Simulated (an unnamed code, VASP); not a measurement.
One calculation of Li3Nb2O6, two programs

Contents of INCAR:

```
SYSTEM = Li3Nb2O6
PREC     = Accurate       ! precision mode
ENCUT    = 520            ! plane-wave cutoff, eV
EDIFF    = 1E-7           ! SCF threshold, eV
ISMEAR   = -1             ! smearing method
SIGMA    = 0.3            ! smearing width, eV
LREAL    = Auto         
LASPH    = .True.         ! aspherical terms in the spheres
NELM     = 60             ! most SCF steps
ALGO     = Normal         ! electronic algorithm
ISIF     = 2              ! what is computed and relaxed
LWAVE    = .False.        ! write WAVECAR
LCHARG   = .False.        ! write CHGCAR
LDIPOL   = .True.       
IDIPOL   = 3            
DIPOL    = 0.5 0.5 0.500
GGA      = PS             ! functional
NBANDS   = 88             ! bands
```

KPOINTS

```
regular mesh
0
Gamma
  6 6 1
  0 0 0
```

The input POSCAR:

```
Li3Nb2O6
1.0
    5.1951977330      0.0000000000      0.0000000000
   -2.5975988665      4.4991732145      0.0000000000
    0.0000000000      0.0000000000     25.1187403668
Li O Nb
6 12 4
Direct
    0.3333333333      0.6666666667      0.2985818513
    0.0000000000      0.0000000000      0.3250081364
    0.0000000000      0.0000000000      0.4867868574
    0.6666666667      0.3333333333      0.5132131426
    0.6666666667      0.3333333333      0.6749918636
    0.3333333333      0.6666666667      0.7014181487
    0.3621923835      0.3790052278      0.3619274348
    0.6209947722      0.9831871558      0.3619274348
    0.0168128442      0.6378076165      0.3619274348
    0.6378076165      0.6209947722      0.4498675591
    0.3790052278      0.0168128442      0.4498675591
    0.9831871558      0.3621923835      0.4498675591
    0.0288590502      0.7123385611      0.5501324409
    0.2876614389      0.3165204891      0.5501324409
    0.6834795109      0.9711409498      0.5501324409
    0.3044742831      0.9543281056      0.6380725652
    0.0456718944      0.3501461776      0.6380725652
    0.6498538224      0.6955257169      0.6380725652
    0.6666666667      0.3333333333      0.3933683848
    0.3333333333      0.6666666667      0.4184266090
    0.3333333333      0.6666666667      0.5815733910
    0.0000000000      0.0000000000      0.6066316152
```

Input for the unnamed code:

```yaml
crystal:
  lattice:
    - [5.195197733, 0.0, 0.0]
    - [-2.5975988665, 4.4991732145, 0.0]
    - [0.0, 0.0, 25.1187403668]
  atoms:
    - { symbol: Li, position: [0.3333333333, 0.6666666667, 0.2985818513] }
    - { symbol: Li, position: [0.0, 0.0, 0.3250081364] }
    - { symbol: O, position: [0.3621923835, 0.3790052278, 0.3619274348] }
    - { symbol: O, position: [0.6209947722, 0.9831871558, 0.3619274348] }
    - { symbol: O, position: [0.0168128442, 0.6378076165, 0.3619274348] }
    - { symbol: Nb, position: [0.6666666667, 0.3333333333, 0.3933683848] }
    - { symbol: Nb, position: [0.3333333333, 0.6666666667, 0.418426609] }
    - { symbol: O, position: [0.6378076165, 0.6209947722, 0.4498675591] }
    - { symbol: O, position: [0.3790052278, 0.0168128442, 0.4498675591] }
    - { symbol: O, position: [0.9831871558, 0.3621923835, 0.4498675591] }
    - { symbol: Li, position: [0.0, 0.0, 0.4867868574] }
    - { symbol: Li, position: [0.6666666667, 0.3333333333, 0.5132131426] }
    - { symbol: O, position: [0.0288590502, 0.7123385611, 0.5501324409] }
    - { symbol: O, position: [0.2876614389, 0.3165204891, 0.5501324409] }
    - { symbol: O, position: [0.6834795109, 0.9711409498, 0.5501324409] }
    - { symbol: Nb, position: [0.3333333333, 0.6666666667, 0.581573391] }
    - { symbol: Nb, position: [0.0, 0.0, 0.6066316152] }
    - { symbol: O, position: [0.3044742831, 0.9543281056, 0.6380725652] }
    - { symbol: O, position: [0.0456718944, 0.3501461776, 0.6380725652] }
    - { symbol: O, position: [0.6498538224, 0.6955257169, 0.6380725652] }
    - { symbol: Li, position: [0.6666666667, 0.3333333333, 0.6749918636] }
    - { symbol: Li, position: [0.3333333333, 0.6666666667, 0.7014181487] }
basis:
  ecutwfc: 420
kpoints:
  mp_grid: { grid: [6, 6, 1] }
hamiltonian:
  xc: pbesol
scf:
  occupations: { method: fermi_dirac, width: 0.3 }
output:
  forces: true
  stress: true
  eigenvalues: true
efield:
  axis: 3
  dipole_correction: true
  ramp_width: 0.04
```

Alike in both runs: task single point; functional PBEsol; k mesh 6 × 6 × 1; occupations fermi-dirac, width 0.3 eV; no spin polarisation.

|  | VASP | unnamed code |
| --- | --- | --- |
| version | VASP 6.6.1 | unnamed code |
| potentials or method | VASP PAW PBE potentials, release 64 (Li_sv, O, Nb_sv) | scalar-relativistic, plane waves, PAW |
| plane-wave cutoff (eV) | 520 | 420 |
| valence electrons in the cell | 142 | 142 |

The unnamed code gave:

| Item | Value |
| --- | --- |
| gap on the k mesh at the Fermi level (eV) | none |
| rms of the force components (eV/Å) | 0.602 |

Task: Which values does VASP return?

Result: gap on the k mesh at the Fermi level (eV): none; rms of the force components (eV/Å): 0.609.

VASP's potentials were made for PBE, not for PBEsol. A gap of «none» marks a metal or a gap that the smearing closes. The functional is the same, so the differences come from potentials, cutoffs and numerics.

Noted on VASP's run: the cutoff is under 1.25 times that of the potentials, so the pressure is a little rough.

Run times:

- unnamed code: 13 s of wall time on 2 threads of an Intel Xeon 6975P-C (Granite Rapids), started by `dft run input.yaml --threads 2 --pin off --max-ram 5120MiB --backend cpu --events-out ev --progress --plain --runs-dir out`.

Each time is that of a single run on a host shared with other jobs, which can slow it. A run may also have computed things that aren't shown. The unnamed code was a development build.
